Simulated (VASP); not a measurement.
# NiH6 (Pm-3m) in VASP: further runs

Runs on NiH6. Level: PBE. Tasks: relaxation of cell and atoms, single point.

Everything below comes from runs of VASP 6.6.1. Logs are shortened: lines on timing, memory, paths and dates and some standing lists are left out, and cuts for length are marked.

**1. The cell of the first run**

Symmetry: Pm-3m, No. 221, cubic system. Conventional cell: a = 3.670 Å, b = 3.670 Å, c = 3.670 Å, α = 90.00°, β = 90.00°, γ = 90.00°. Within 3.5 Å of Ni (site symmetry m-3m) lie 24 H at 2.62 Å. H (site symmetry 4mm) has 1 H at 0.77 Å within 1.1 Å.

The cell was generated, and may not be a known phase.

**2. Relaxation of cell and atoms, PBE**

The input, INCAR:

```
SYSTEM = NiH6
  PREC = Accurate
  ENCUT = 690
  EDIFF = 1E-7
  ISMEAR = 0
  SIGMA = 0.1
  LREAL = .False.
  LASPH = .True.
  NELM = 120
  ALGO = Normal
  ISIF = 3
  LWAVE = .False.
  LCHARG = .False.
  GGA = PE
  IBRION = 2
  NSW = 100
  EDIFFG = -0.01
  GGA_COMPAT = .False.
  NELMIN = 4
```

The input, KPOINTS:

```
regular mesh
0
Gamma
  10 10 10
  0 0 0
```

The input, POSCAR:

```
NiH6
1.0
    3.6704287058      0.0000000000      0.0000000000
    0.0000000000      3.6704287058      0.0000000000
    0.0000000000      0.0000000000      3.6704287058
Ni H
1 6
Direct
    0.0000000000      0.0000000000      0.0000000000
    0.5000000000      0.5000000000      0.1052335378
    0.5000000000      0.5000000000      0.8947664622
    0.1052335378      0.5000000000      0.5000000000
    0.8947664622      0.5000000000      0.5000000000
    0.5000000000      0.1052335378      0.5000000000
    0.5000000000      0.8947664622      0.5000000000
```

Potentials or basis: VASP PAW PBE potentials, release 64 (Ni_sv_GW, H).

On the command line:

```sh
$ cat potpaw_PBE.64/Ni_sv_GW/POTCAR potpaw_PBE.64/H/POTCAR > POTCAR
$ mpirun -np 1 vasp_std > vasp.out
```

OUTCAR:

```text
SYSTEM = NiH6
   PREC = Accurate
   ENCUT = 690
   EDIFF = 1E-7
   ISMEAR = 0
   LREAL = .False.
   LASPH = .True.
   NELM = 120
   ISIF = 3
   GGA = PE
   IBRION = 2
   NSW = 100
   EDIFFG = -0.01
   NELMIN = 4

 ion  position               nearest neighbor table
   1  0.000  0.000  0.000-
   2  0.500  0.500  0.105-   3 0.77
   3  0.500  0.500  0.895-   2 0.77
   4  0.105  0.500  0.500-   5 0.77
   5  0.895  0.500  0.500-   4 0.77
   6  0.500  0.105  0.500-   7 0.77
   7  0.500  0.895  0.500-   6 0.77

  LATTYP: Found a simple cubic cell.
 ALAT       =     3.6704287058

  Lattice vectors:

 A1 = (   3.6704287058,   0.0000000000,   0.0000000000)
 A2 = (   0.0000000000,   3.6704287058,   0.0000000000)
 A3 = (   0.0000000000,   0.0000000000,   3.6704287058)

Analysis of symmetry for initial positions (statically):
=====================================================================
 Subroutine PRICEL returns:
 Original cell was already a primitive cell.

 Routine SETGRP: Setting up the symmetry group for a
 simple cubic supercell.

 Subroutine GETGRP returns: Found 48 space group operations
 (whereof 48 operations were pure point group operations)
 out of a pool of 48 trial point group operations.

The static configuration has the point symmetry O_h .

Analysis of symmetry for dynamics (positions and initial velocities):
=====================================================================
 Subroutine PRICEL returns:
 Original cell was already a primitive cell.

 Routine SETGRP: Setting up the symmetry group for a
 simple cubic supercell.

 Subroutine GETGRP returns: Found 48 space group operations
 (whereof 48 operations were pure point group operations)
 out of a pool of 48 trial point group operations.

The dynamic configuration has the point symmetry O_h .

 Subroutine INISYM returns: Found 48 space group operations
 (whereof 48 operations are pure point group operations),
 and found     1 'primitive' translations

----------------------------------------------------------------------------------------

                                     Primitive cell

  volume of cell :      49.4482

  direct lattice vectors                    reciprocal lattice vectors
     3.670428706  0.000000000  0.000000000     0.272447738  0.000000000  0.000000000
     0.000000000  3.670428706  0.000000000     0.000000000  0.272447738  0.000000000
     0.000000000  0.000000000  3.670428706     0.000000000  0.000000000  0.272447738

  length of vectors
     3.670428706  3.670428706  3.670428706     0.272447738  0.272447738  0.272447738

  position of ions in fractional coordinates (direct lattice)
     0.000000000  0.000000000  0.000000000
     0.500000000  0.500000000  0.105233538
     0.500000000  0.500000000  0.894766462
     0.105233538  0.500000000  0.500000000
     0.894766462  0.500000000  0.500000000
     0.500000000  0.105233538  0.500000000
     0.500000000  0.894766462  0.500000000

  ion indices of the primitive-cell ions
   primitive index   ion index
                 1           1
                 2           2
                 3           3
                 4           4
                 5           5
                 6           6
                 7           7

----------------------------------------------------------------------------------------

 KPOINTS: regular mesh

Automatic generation of k-mesh.
 Grid dimensions read from file:
 generate k-points for:   10   10   10

 Generating k-lattice:

  Cartesian coordinates                     Fractional coordinates (reciprocal lattice)
     0.027244774  0.000000000  0.000000000     0.100000000  0.000000000  0.000000000
     0.000000000  0.027244774  0.000000000     0.000000000  0.100000000  0.000000000
     0.000000000  0.000000000  0.027244774     0.000000000  0.000000000  0.100000000

  Length of vectors
     0.027244774  0.027244774  0.027244774

  Shift w.r.t. Gamma in fractional coordinates (k-lattice)
     0.000000000  0.000000000  0.000000000

 Subroutine IBZKPT returns following result:
 ===========================================

 Found     56 irreducible k-points:

 Following reciprocal coordinates:
            Coordinates               Weight
  0.000000  0.000000  0.000000      1.000000
  0.100000  0.000000  0.000000      6.000000
  0.200000  0.000000  0.000000      6.000000
  0.300000  0.000000  0.000000      6.000000
  0.400000  0.000000  0.000000      6.000000
  0.500000  0.000000  0.000000      3.000000
[... 16 lines left out ...]
  0.200000  0.100000  0.100000     24.000000
  0.300000  0.100000  0.100000     24.000000
 [... further k-points ...]
   k-points           NKPTS =     56   k-points in BZ     NKDIM =     56   number of bands    NBANDS=     16
   number of dos      NEDOS =    301   number of ions     NIONS =      7
   total plane-waves  NPLWV =  32768
   dimension x,y,z NGX =    32 NGY =   32 NGZ =   32
   dimension x,y,z NGXF=    64 NGYF=   64 NGZF=   64
   ions per type =               1   6
   NGX,Y,Z   is equivalent  to a cutoff of  14.49, 14.49, 14.49 a.u.
   NGXF,Y,Z  is equivalent  to a cutoff of  28.99, 28.99, 28.99 a.u.
 SYSTEM =  NiH6
   PREC   = accura    normal or accurate (medium, high low for compatibility)
   ISTART =      0    job   : 0-new  1-cont  2-samecut
   ICHARG =      2    charge: 1-file 2-atom 10-const
   ISPIN  =      1    spin polarized calculation?
   LNONCOLLINEAR =      F non collinear calculations
   LSORBIT =      F    spin-orbit coupling
   LASPH  =      T    aspherical Exc in radial PAW
   ENCUT  =  690.0 eV  50.71 Ry    7.12 a.u.   7.86  7.86  7.86*2*pi/ulx,y,z
   NELM   =    120;   NELMIN=  4; NELMDL= -5     # of ELM steps
   EDIFF  = 0.1E-06   stopping-criterion for ELM
   LREAL  =      F    real-space projection
   EDIFFG = -.1E-01   stopping-criterion for IOM
   NSW    =    100    number of steps for IOM
   IBRION =      2    ionic relax: 0-MD 1-quasi-New 2-CG
   NFREE  =      1    steps in history (QN), initial steepest desc. (CG)
   ISIF   =      3    stress and relaxation
   ISYM   =      2    0-nonsym 1-usesym 2-fastsym
   POTIM  = 0.5000    time-step for ionic-motion
   TEBEG  =    0.0;   TEEND  =   0.0 temperature during run
   PSTRESS=    0.0 pullay stress
   NELECT =      24.0000    total number of electrons
   NUPDOWN=      -1.0000    fix difference up-down
   EMIN   =  10.00;   EMAX   =-10.00  energy-range for DOS
   EFERMI =   0.00;   METHOD = LEGACY
   ISMEAR =     0;   SIGMA  =   0.10  broadening in eV -4-tet -1-fermi 0-gaus
   EFERMI_NEDOS =   21; number of points for ismear=-14 and -15
   IALGO  =     38    algorithm
   IMIX   =      4    mixing-type and parameters
     AMIX     =   0.40;   BMIX     =  1.00
     AMIX_MAG =   1.60;   BMIX_MAG =  1.00
  volume/ion in A,a.u.               =       7.06        47.67
  Fermi-wavevector in a.u.,A,eV,Ry     =   1.286555  2.431237 22.520696  1.655224
  Thomas-Fermi vector in A             =   2.418623
   LORBIT       =      0    0 simple, 1 ext, 2 COOP (PROOUT), +10 PAW based schemes
   GGA     = PE    functional components
   LHFCALC =     F    Hartree Fock is set to
   AEXX    =    0.0000 exact exchange contribution
   IVDW    =     0    specifies the selected vdW correction
   LEPSILON=     F    determine dielectric tensor
   LRPA    =     F    only Hartree local field effects (RPA)
 conjugate gradient relaxation of ions
 non-spin polarized calculation
 Gauss-broadening in eV      SIGMA  =   0.10
  energy-cutoff  :      690.00
  volume of cell :       49.45
 maximum number of plane-waves:      2052
 NGX is ok and might be reduce to    32

--------------------------------------- Ionic step        1  -------------------------------------------

 number of electron      24.0000014 magnetization

 Free energy of the ion-electron system (eV)
  ---------------------------------------------------
  ext. energy  EPLUGINS =         0.00000000
  ---------------------------------------------------
  free energy    TOTEN  =       -21.81695753 eV

  energy without entropy =      -21.80472014  energy(sigma->0) =      -21.81083883

------------------------ aborting loop because EDIFF is reached ----------------------------------------

  FORCE on cell =-STRESS in cart. coord.  units (eV):
  Direction    XX          YY          ZZ          XY          YZ          ZX
  --------------------------------------------------------------------------------------
  -------------------------------------------------------------------------------------
  Total        0.0267043      0.0267043      0.0267043     -0.0000000      0.0000000     -0.0000000
  in kB        0.8652496      0.8652496      0.8652496     -0.0000000      0.0000000     -0.0000000
  external PRESSURE =       0.8652496 kB  Pullay stress =       0.0000000 kB
[... 104 lines left out ...]
  FREE ENERGIE OF THE ION-ELECTRON SYSTEM (eV)
  ---------------------------------------------------
  free  energy   TOTEN  =       -21.8169909853 eV

  energy  without entropy=      -21.8045825353  energy(sigma->0) =      -21.81078676

[... ionic steps 4 to 13 ...]

--------------------------------------- Ionic step       14  -------------------------------------------

 number of electron      24.0000031 magnetization

------------------------ aborting loop because EDIFF is reached ----------------------------------------

  FORCE on cell =-STRESS in cart. coord.  units (eV):
  Direction    XX          YY          ZZ          XY          YZ          ZX
  --------------------------------------------------------------------------------------
  -------------------------------------------------------------------------------------
  Total        0.0213409      0.0213409      0.0213409      0.0000000     -0.0000000      0.0000000
  in kB        0.7218001      0.7218001      0.7218001      0.0000000     -0.0000000      0.0000000
  external PRESSURE =       0.7218001 kB  Pullay stress =       0.0000000 kB
[... 67 lines left out ...]
  energy  without entropy=      -21.8058029954  energy(sigma->0) =      -21.81289119

--------------------------------------- Ionic step       16  -------------------------------------------

 number of electron      24.0000032 magnetization

 Free energy of the ion-electron system (eV)
  ---------------------------------------------------
  ext. energy  EPLUGINS =         0.00000000
  ---------------------------------------------------
  free energy    TOTEN  =       -21.81997859 eV

  energy without entropy =      -21.80580184  energy(sigma->0) =      -21.81289022

 E-fermi :   1.9391     XC(G=0):  -9.3154

 val. band max:        1.9306222091   @ k =   0.5000   0.5000   0.5000
 cond. band min:       2.0224878009   @ k =   0.4000   0.4000   0.3000
 fundamental gap:      0.0918655918
 Fermi energy:         1.9390852361

 k-point     1 :       0.0000    0.0000    0.0000
  band No.  band energies     occupation
      1     -99.6621      2.00000
      2     -60.1440      2.00000
      3     -60.1440      2.00000
      4     -60.1440      2.00000
      5      -9.9090      2.00000
      6      -4.2225      2.00000
[... 8 lines left out ...]
     15       4.9484      0.00000
     16       4.9484      0.00000
[... 420 lines left out ...]
  band No.  band energies     occupation
      1     -99.6623      2.00000
      2     -60.1447      2.00000
      3     -60.1441      2.00000
      4     -60.1441      2.00000
      5      -8.9677      2.00000
      6      -5.6108      2.00000
[... 8 lines left out ...]
     15       6.4419      0.00000
     16       7.8280      0.00000

 [... further k-points ...]

------------------------ aborting loop because EDIFF is reached ----------------------------------------

  FORCE on cell =-STRESS in cart. coord.  units (eV):
  Direction    XX          YY          ZZ          XY          YZ          ZX
  --------------------------------------------------------------------------------------
  -------------------------------------------------------------------------------------
  Total       -0.0217854     -0.0217854     -0.0217854      0.0000000      0.0000000     -0.0000000
  in kB       -0.7344705     -0.7344705     -0.7344705      0.0000000      0.0000000     -0.0000000
  external PRESSURE =      -0.7344705 kB  Pullay stress =       0.0000000 kB
[... 22 lines left out ...]
  FREE ENERGIE OF THE ION-ELECTRON SYSTEM (eV)
  ---------------------------------------------------
  free  energy   TOTEN  =       -21.8199785878 eV

  energy  without entropy=      -21.8058018449  energy(sigma->0) =      -21.81289022

 reached required accuracy - stopping structural energy minimisation
```

Wall time 9.7 min (1 thread of Intel Xeon Platinum 8488C (Sapphire Rapids), shared host); peak memory 0.25 GiB.

What came out:

* Free energy: -21.8200 eV
* Relaxed volume: 6.79 Å³/atom
* Relaxed cell: a = 3.622 Å, b = 3.622 Å, c = 3.622 Å, α = 90.00°, β = 90.00°, γ = 90.00°
* Space group after relaxing (to 0.1 Å): Pm-3m (No. 221)
* Energy gained by relaxing: 0.4 meV/atom
* Ionic steps: 16
* Pressure after relaxing: -0.1 GPa
* Largest force after relaxing: 0.006 eV/Å
* Band gap on the k mesh: zero (bands 12 and 13 overlap by 0.06 eV)

Forces in eV/Å, atoms in the order of the input:
```
Ni   0.000  0.000  0.000
H    0.000  0.000 -0.006
H    0.000  0.000  0.006
H   -0.006  0.000  0.000
H    0.006  0.000  0.000
H    0.000 -0.006  0.000
H    0.000  0.006  0.000
```

The path:
```tsv
step	energy change (eV)	largest force (eV/Å)	pressure (GPa)	volume (Å³)
1	0.0000	0.0312	0.09	49.45
2	0.0001	0.0452	-0.62	49.48
3	0.0000	0.0075	-0.44	49.46
4	-0.0001	0.0199	-0.50	49.43
5	-0.0001	0.0225	-0.52	49.43
6	-0.0002	0.0206	-0.49	49.37
7	-0.0007	0.0140	-0.41	49.21
8	-0.0014	0.0011	-0.37	48.89
9	-0.0025	0.0249	-0.17	48.26
10	-0.0025	0.0754	0.36	47.01
11	-0.0028	0.0556	0.16	47.52
12	-0.0030	0.0153	0.16	47.37
13	-0.0030	0.0170	0.07	47.37
14	-0.0030	0.0163	0.07	47.37
15	-0.0030	0.0108	0.10	47.41
16	-0.0030	0.0059	-0.07	47.52
```

Final structure:
```
Ni H
1.0
     3.62216    0.00000    0.00000
     0.00000    3.62216    0.00000
     0.00000    0.00000    3.62216
Ni H
1 6
Direct
  0.00000 0.00000 0.00000
  0.50000 0.50000 0.10730
  0.50000 0.50000 0.89270
  0.10730 0.50000 0.50000
  0.89270 0.50000 0.50000
  0.50000 0.10730 0.50000
  0.50000 0.89270 0.50000
```

**3. Single point, PBE, collinear spin, ferromagnetic start**

This run uses another cell than the first one, of 7.88 Å³/atom.

The input, INCAR:

```
SYSTEM = NiH6
PREC = Accurate ; ENCUT = 600
EDIFF = 1E-6 ; ISMEAR = 0
SIGMA = 0.1 ; LREAL = .False.
LASPH = .True. ; NELM = 200
ALGO = Normal ; ISIF = 2
LWAVE = .False. ; LCHARG = .True.
ISPIN = 2 ; MAGMOM = 2 0 0 0 0 0 0
LORBIT = 11 ; LMAXMIX = 4
GGA = PE ; LELF = .True.
LVHAR = .True. ; NBANDS = 21
GGA_COMPAT = .False.
```

The input, KPOINTS:

```
regular mesh
0
Gamma
  4 4 4
  0 0 0
```

The input, POSCAR:

```
NiH6
1.0
    3.8059208800      0.0000000000      0.0000000000
    0.0000000000      3.8059208800      0.0000000000
    0.0000000000      0.0000000000      3.8059208800
Ni H
1 6
Direct
    0.0000000000      0.0000000000      0.0000000000
    0.5000000000      0.5000000000      0.2070000000
    0.5000000000      0.5000000000      0.7930000000
    0.2070000000      0.5000000000      0.5000000000
    0.7930000000      0.5000000000      0.5000000000
    0.5000000000      0.2070000000      0.5000000000
    0.5000000000      0.7930000000      0.5000000000
```

Potentials or basis: VASP PAW PBE potentials, release 64 (Ni, H).

On the command line:

```sh
$ cat potpaw_PBE.64/Ni/POTCAR potpaw_PBE.64/H/POTCAR > POTCAR
$ mpirun -np 1 vasp_std > vasp.out
```

It took 42 s on 1 thread of Intel Xeon 8481C, shared host; peak memory 0.19 GiB.

Results (log left out):

| Property | Result |
| --- | --- |
| Free energy | -16.5882 eV |
| Pressure | -18.8 GPa |
| Largest force | 0.530 eV/Å |
| Net moment | 0.52 μB per cell |
| Site moments | Ni +0.62; H -0.00 μB |
| Valence electrons inside the program's atomic spheres | Ni 8.72; H 0.40 |

Forces in eV/Å, atoms in the order of the input:
```
Ni   0.000  0.000  0.000
H    0.000  0.000 -0.530
H    0.000  0.000  0.530
H   -0.530  0.000  0.000
H    0.530  0.000  0.000
H    0.000 -0.530  0.000
H    0.000  0.530  0.000
```

Levels at points of the mesh, in eV from the Fermi level:
Spin up:
| k point | band 5 | band 6 | band 7 | band 8 | band 9 | band 10 | band 11 | band 12 |
| --- | --- | --- | --- | --- | --- | --- | --- | --- |
| (0.00, 0.00, 0.00) | -0.90 | -0.90 | 0.17 | 0.17 | 0.17 | 0.59 | 0.59 | 0.69 |
| (0.50, 0.00, 0.00) | -1.05 | -0.88 | -0.60 | 0.06 | 1.17 | 1.17 | 2.65 | 2.87 |
| (0.50, 0.50, 0.00) | -1.02 | -1.02 | -0.92 | -0.62 | 0.35 | 1.13 | 2.39 | 6.27 |
| (0.50, 0.50, 0.50) | -0.61 | -0.61 | -0.45 | -0.45 | -0.45 | 2.44 | 2.49 | 2.49 |
Spin down:
```
           k point  band 3  band 4  band 5  band 6  band 7  band 8  band 9  band 10  band 11  band 12
(0.00, 0.00, 0.00)   -1.46   -0.17   -0.17   -0.17    0.10    0.10    0.10     0.72     0.76     0.76
(0.50, 0.00, 0.00)   -0.72   -0.72   -0.68   -0.19   -0.15    0.03    1.29     1.29     2.71     2.83
(0.50, 0.50, 0.00)   -4.72   -1.04   -0.32   -0.32   -0.26   -0.19    0.54     1.07     2.42     6.25
(0.50, 0.50, 0.50)   -4.36   -4.36   -0.18   -0.18    0.23    0.23    0.23     2.44     2.44     2.44
```

Caveat: the k points lie up to 0.41 Å⁻¹ apart.

The gap in the log of VASP goes by the Fermi energy; the results here count the filled bands.